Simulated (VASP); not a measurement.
Input of a VASP 6.6.1 run:

The input INCAR:

```
SYSTEM = Nb
ALGO = Normal
EDIFF = 1E-7
ENCUT = 520
GGA = PE
ISIF = 2
ISMEAR = -1
LASPH = .TRUE.
LCHARG = .FALSE.
LREAL = .FALSE.
LWAVE = .FALSE.
NBANDS = 12
NELM = 80
PREC = Accurate
SIGMA = 0.03
```

The input KPOINTS:

```
k-points
0
G
  13 13 13
  0 0 0
```

The input POSCAR:

```
Nb
1.0
    2.6985245519      0.0000000000      0.0000000000
    0.0000000000      2.6985245519      0.0000000000
    0.0000000000      0.0000000000      2.6985245519
Nb
1
Direct
    0.0000000000      0.0000000000      0.0000000000
```

Potentials or basis: VASP PAW PBE potentials, release 64 (Nb_sv).

Launch:

```bash
$ cat potpaw_PBE.64/Nb_sv/POTCAR > POTCAR
$ mpirun -np 1 vasp_std > vasp.out
```

**Question.** Predict the pressure.

**Answer.** 2.6 GPa.

Timing: the PBE single point behind this took 18 s on one MPI rank of AMD EPYC 7R13. The host was shared with other jobs, which can slow a run.
